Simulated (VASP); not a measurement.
# Zn2S (P4/nmm) in VASP: a series of runs, part 3 of 3

VASP 6.6.1. The steps go on from the part before.

**5. Single point, PBE**

This run uses another cell than the first one, of 22.80 Å³/atom.

INCAR

```
PREC = Accurate
ENCUT = 500
EDIFF = 1E-6
ISMEAR = 0
SIGMA = 0.2
LREAL = F
LASPH = T
NELM = 120
ALGO = Normal
ISIF = 2
LWAVE = F
LCHARG = T
GGA = PE
LELF = T
LVHAR = T
NBANDS = 39
GGA_COMPAT = F
```

KPOINTS

```
regular mesh
0
Gamma
  4 4 3
```

POSCAR

```
Zn2S
1.0
    3.9259926762      0.0000000000      0.0000000000
    0.0000000000      3.9259926762      0.0000000000
    0.0000000000      0.0000000000      8.8771067149
Zn S
4 2
Direct
    0.5000000000      0.5000000000      0.0000000000
    0.0000000000      0.0000000000      0.0000000000
    0.5000000000      0.5000000000      0.5000000000
    0.0000000000      0.0000000000      0.5000000000
    0.5000000000      0.0000000000      0.8430409904
    0.0000000000      0.5000000000      0.1569590096
```

Potentials or basis: VASP PAW PBE potentials, release 64 (Zn, S).

Command:

```bash
$ cat potpaw_PBE.64/Zn/POTCAR potpaw_PBE.64/S/POTCAR > POTCAR
$ mpirun -np 1 vasp_std > vasp.out
```

OUTCAR:

```text
PREC = Accurate
   ENCUT = 500
   EDIFF = 1E-6
   ISMEAR = 0
   LREAL = F
   LASPH = T
   NELM = 120
   ISIF = 2
   GGA = PE

 ion  position               nearest neighbor table
   1  0.500  0.500  0.000-   5 2.41   6 2.41   5 2.41   6 2.41   2 2.78   2 2.78   2 2.78   2 2.78

   2  0.000  0.000  0.000-   5 2.41   6 2.41   6 2.41   5 2.41   1 2.78   1 2.78   1 2.78   1 2.78

   3  0.500  0.500  0.500-   4 2.78   4 2.78   4 2.78   4 2.78
   4  0.000  0.000  0.500-   3 2.78   3 2.78   3 2.78   3 2.78
   5  0.500  0.000  0.843-   1 2.41   2 2.41   1 2.41   2 2.41
   6  0.000  0.500  0.157-   1 2.41   2 2.41   2 2.41   1 2.41

  LATTYP: Found a simple tetragonal cell.
 ALAT       =     3.9259926762
 C/A-ratio  =     2.2611113792

  Lattice vectors:

 A1 = (   3.9259926762,   0.0000000000,   0.0000000000)
 A2 = (   0.0000000000,   3.9259926762,   0.0000000000)
 A3 = (   0.0000000000,   0.0000000000,   8.8771067149)

Analysis of symmetry for initial positions (statically):
=====================================================================
 Subroutine PRICEL returns:
 Original cell was already a primitive cell.

 Routine SETGRP: Setting up the symmetry group for a
 simple tetragonal supercell.

 Subroutine GETGRP returns: Found 16 space group operations
 (whereof  8 operations were pure point group operations)
 out of a pool of 16 trial point group operations.

The static configuration has the point symmetry D_2d.
 The point group associated with its full space group is D_4h.

Analysis of symmetry for dynamics (positions and initial velocities):
=====================================================================
 Subroutine PRICEL returns:
 Original cell was already a primitive cell.

 Routine SETGRP: Setting up the symmetry group for a
 simple tetragonal supercell.

 Subroutine GETGRP returns: Found 16 space group operations
 (whereof  8 operations were pure point group operations)
 out of a pool of 16 trial point group operations.

The dynamic configuration has the point symmetry D_2d.
 The point group associated with its full space group is D_4h.

 Subroutine INISYM returns: Found 16 space group operations
 (whereof  8 operations are pure point group operations),
 and found     1 'primitive' translations

----------------------------------------------------------------------------------------

                                     Primitive cell

  volume of cell :     136.8266

  direct lattice vectors                    reciprocal lattice vectors
     3.925992676  0.000000000  0.000000000     0.254712650  0.000000000  0.000000000
     0.000000000  3.925992676  0.000000000     0.000000000  0.254712650  0.000000000
     0.000000000  0.000000000  8.877106715     0.000000000  0.000000000  0.112649316

  length of vectors
     3.925992676  3.925992676  8.877106715     0.254712650  0.254712650  0.112649316

  position of ions in fractional coordinates (direct lattice)
     0.500000000  0.500000000  0.000000000
     0.000000000  0.000000000  0.000000000
     0.500000000  0.500000000  0.500000000
     0.000000000  0.000000000  0.500000000
     0.500000000  0.000000000  0.843040990
     0.000000000  0.500000000  0.156959010

  ion indices of the primitive-cell ions
   primitive index   ion index
                 1           1
[... 39 lines left out ...]
  0.500000  0.500000  0.000000      1.000000
  0.000000  0.000000  0.333333      2.000000
  0.250000  0.000000  0.333333      8.000000
  0.500000  0.000000  0.333333      4.000000
  0.250000  0.250000  0.333333      8.000000
  0.500000  0.250000  0.333333      8.000000
  0.500000  0.500000  0.333333      2.000000
   k-points           NKPTS =     12   k-points in BZ     NKDIM =     12   number of bands    NBANDS=     39
   number of dos      NEDOS =    301   number of ions     NIONS =      6
   total plane-waves  NPLWV =  63000
   dimension x,y,z NGX =    30 NGY =   30 NGZ =   70
   dimension x,y,z NGXF=    60 NGYF=   60 NGZF=  140
   ions per type =               4   2
   NGX,Y,Z   is equivalent  to a cutoff of  12.70, 12.70, 13.11 a.u.
   NGXF,Y,Z  is equivalent  to a cutoff of  25.41, 25.41, 26.22 a.u.
 SYSTEM =  unknown system
   PREC   = accura    normal or accurate (medium, high low for compatibility)
   ISTART =      0    job   : 0-new  1-cont  2-samecut
   ICHARG =      2    charge: 1-file 2-atom 10-const
   ISPIN  =      1    spin polarized calculation?
   LNONCOLLINEAR =      F non collinear calculations
   LSORBIT =      F    spin-orbit coupling
   LASPH  =      T    aspherical Exc in radial PAW
   ENCUT  =  500.0 eV  36.75 Ry    6.06 a.u.   7.16  7.16 16.19*2*pi/ulx,y,z
   NELM   =    120;   NELMIN=  2; NELMDL= -5     # of ELM steps
   EDIFF  = 0.1E-05   stopping-criterion for ELM
   LREAL  =      F    real-space projection
   EDIFFG = 0.1E-04   stopping-criterion for IOM
   NSW    =      0    number of steps for IOM
   IBRION =     -1    ionic relax: 0-MD 1-quasi-New 2-CG
   NFREE  =      0    steps in history (QN), initial steepest desc. (CG)
   ISIF   =      2    stress and relaxation
   ISYM   =      2    0-nonsym 1-usesym 2-fastsym
   POTIM  = 0.5000    time-step for ionic-motion
   TEBEG  =    0.0;   TEEND  =   0.0 temperature during run
   PSTRESS=    0.0 pullay stress
   NELECT =      60.0000    total number of electrons
   NUPDOWN=      -1.0000    fix difference up-down
   EMIN   =  10.00;   EMAX   =-10.00  energy-range for DOS
   EFERMI =   0.00;   METHOD = LEGACY
   ISMEAR =     0;   SIGMA  =   0.20  broadening in eV -4-tet -1-fermi 0-gaus
   EFERMI_NEDOS =   21; number of points for ismear=-14 and -15
   IALGO  =     38    algorithm
   IMIX   =      4    mixing-type and parameters
     AMIX     =   0.40;   BMIX     =  1.00
     AMIX_MAG =   1.60;   BMIX_MAG =  1.00
  volume/ion in A,a.u.               =      22.80       153.89
  Fermi-wavevector in a.u.,A,eV,Ry     =   1.243756  2.350358 21.047239  1.546928
  Thomas-Fermi vector in A             =   2.378053
   LORBIT       =      0    0 simple, 1 ext, 2 COOP (PROOUT), +10 PAW based schemes
   GGA     = PE    functional components
   LHFCALC =     F    Hartree Fock is set to
   AEXX    =    0.0000 exact exchange contribution
   IVDW    =     0    specifies the selected vdW correction
   LEPSILON=     F    determine dielectric tensor
   LRPA    =     F    only Hartree local field effects (RPA)
 non-spin polarized calculation
 Gauss-broadening in eV      SIGMA  =   0.20
  energy-cutoff  :      500.00
  volume of cell :      136.83
 maximum number of plane-waves:      3520
 NGX is ok and might be reduce to    30

 number of electron      59.9999961 magnetization

 Free energy of the ion-electron system (eV)
  ---------------------------------------------------
  ext. energy  EPLUGINS =         0.00000000
  ---------------------------------------------------
  free energy    TOTEN  =       -13.67730809 eV

  energy without entropy =      -13.64801326  energy(sigma->0) =      -13.66266067

 E-fermi :   2.3182     XC(G=0):  -9.0271

 val. band max:        2.3136852071   @ k =   0.2500   0.2500   0.3333
 cond. band min:       2.8120798543   @ k =   0.0000   0.0000   0.0000
 fundamental gap:      0.4983946472
 Fermi energy:         2.3182276683

 k-point     1 :       0.0000    0.0000    0.0000
  band No.  band energies     occupation
      1     -12.8640      2.00000
      2     -11.8689      2.00000
      3      -6.6479      2.00000
      4      -6.6349      2.00000
      5      -6.5688      2.00000
      6      -6.5688      2.00000
[... 493 lines left out ...]
     38       7.2907      0.00000
     39       9.4563      0.00000

------------------------ aborting loop because EDIFF is reached ----------------------------------------

  FORCE on cell =-STRESS in cart. coord.  units (eV):
  Direction    XX          YY          ZZ          XY          YZ          ZX
  --------------------------------------------------------------------------------------
  -------------------------------------------------------------------------------------
  Total        0.0704286      0.0704286      0.2325378      0.0000000      0.0000000     -0.0000000
  in kB        0.8246876      0.8246876      2.7229132      0.0000000      0.0000000     -0.0000000
  external PRESSURE =       1.4574295 kB  Pullay stress =       0.0000000 kB

 VOLUME and BASIS-vectors are now :
 -----------------------------------------------------------------------------
  energy-cutoff  :      500.00
  volume of cell :      136.83
      direct lattice vectors                 reciprocal lattice vectors
     3.925992676  0.000000000  0.000000000     0.254712650  0.000000000  0.000000000
     0.000000000  3.925992676  0.000000000     0.000000000  0.254712650  0.000000000
     0.000000000  0.000000000  8.877106715     0.000000000  0.000000000  0.112649316

 POSITION                                       TOTAL-FORCE (eV/Angst)
 -----------------------------------------------------------------------------------
      1.96300      1.96300      0.00000         0.000000      0.000000      0.000000
      0.00000      0.00000      0.00000         0.000000     -0.000000      0.000000
      1.96300      1.96300      4.43855        -0.000000      0.000000      0.000000
      0.00000      0.00000      4.43855         0.000000     -0.000000      0.000000
      1.96300      0.00000      7.48376         0.000000      0.000000     -0.034775
      0.00000      1.96300      1.39334         0.000000      0.000000      0.034775
 -----------------------------------------------------------------------------------
    total drift:                                0.000000      0.000000      0.000000

  FREE ENERGIE OF THE ION-ELECTRON SYSTEM (eV)
  ---------------------------------------------------
  free  energy   TOTEN  =       -13.6773080931 eV

  energy  without entropy=      -13.6480132556  energy(sigma->0) =      -13.66266067
```

Run time: 96 s. Hardware: 1 thread of Intel Xeon 8259CL, shared host; peak memory 0.26 GiB.

What came out:

* Free energy: -13.6773 eV
* Pressure: 0.1 GPa
* Largest force: 0.035 eV/Å
* Band gap on the k mesh: zero (bands 30 and 31 overlap by 0.97 eV)

Forces in eV/Å, atoms in the order of the input:
```
Zn   0.000  0.000  0.000
Zn   0.000  0.000  0.000
Zn   0.000  0.000  0.000
Zn   0.000  0.000  0.000
S    0.000  0.000 -0.035
S    0.000  0.000  0.035
```

Stress tensor (GPa, compression positive):
```
0.08 0.00 0.00
0.00 0.08 0.00
0.00 0.00 0.27
```

Caveat: the k points lie up to 0.40 Å⁻¹ apart, too coarse for converged energies and pressures of a metal.

**6. The runs side by side**

| cell | k mesh | gap on the mesh (eV) | pressure (GPa) | largest force (eV/Å) |
| --- | --- | --- | --- | --- |
| a = 3.511, b = 3.511, c = 8.570 Å, 6 atoms, atomic positions A | 5 × 5 × 2 | none | 0.0 | 0.02 |
| a = 3.576, b = 3.576, c = 8.619 Å, 6 atoms, atomic positions B | 4 × 4 × 3 | none | 0.4 | 0.05 |
| a = 3.581, b = 3.581, c = 8.622 Å, 6 atoms, atomic positions C | 4 × 4 × 3 | none | 0.3 | 0.01 |
| a = 3.926, b = 3.926, c = 8.877 Å, 6 atoms, atomic positions D | 4 × 4 × 3 | none | 0.1 | 0.03 |

Alike in all rows: task single point; level PBE; potentials or basis VASP PAW PBE potentials, release 64 (Zn, S); no spin polarisation; cutoff (eV) 500; smearing gaussian 0.2 eV.

Caveats: all runs use coarse meshes.

Absolute energies hang on the potentials; compare differences alone.

The gap in the log of VASP goes by the Fermi energy; the results here count the filled bands.